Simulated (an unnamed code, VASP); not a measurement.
# TiSe2, level by level in two programs

```
Se Ti
1.0
     3.58253    0.00000    0.00000
    -1.79127    3.10256    0.00000
     0.00000    0.00000    6.08301
Se Ti
2 1
Direct
  0.66667 0.33333 0.74480
  0.33333 0.66667 0.25520
  0.00000 0.00000 0.00000
```

Single points on this cell with VASP 6.6.1 and the unnamed code. Each row is one pair of runs. Alike in all rows: spin: off; k mesh: 9 × 9 × 5; smearing: fermi-dirac, width 0.05 eV; the unnamed code's potentials, cutoff: unnamed-code PAW, 420 eV.

| level | VASP's potentials, cutoff | gap on the k mesh at the Fermi level (eV), VASP | gap on the k mesh at the Fermi level (eV), the unnamed code | pressure (GPa), VASP | pressure (GPa), the unnamed code | rms of the force components (eV/Å), VASP | rms of the force components (eV/Å), the unnamed code |
| --- | --- | --- | --- | --- | --- | --- | --- |
| BLYP | VASP PAW PBE potentials, release 64 (Se, Ti_sv), 500 eV | none | none | 2.7 | 2.5 | 0.075 | 0.093 |
| SVWN5 | VASP PAW PBE potentials, release 64 (Se, Ti_sv), 500 eV | none | none | -7.3 | -7.5 | 0.288 | 0.302 |
| LDA | VASP PAW LDA potentials, release 64 (Se, Ti_sv), 500 eV | none | none | -7.3 | -7.5 | 0.285 | 0.299 |

Pressure (GPa): the two programs differ by at most 0.25; rms of the force components (eV/Å): the two programs differ by at most 0.0177.

VASP's potentials hold 24 valence electrons a cell and the unnamed code's 44, so a difference there can come from the potentials and not from the codes.

A gap of «none» marks a metal or a gap that the smearing closes.

Wall times: SVWN5 single point in the unnamed code, 2 s on 2 threads. Between them, the runs used 1 to 2 threads of various AMD EPYC, Arm Neoverse and Intel Xeon processors. The times give a sense of scale, and aren't a controlled comparison. The hosts were shared with other jobs. The unnamed code was a development build.
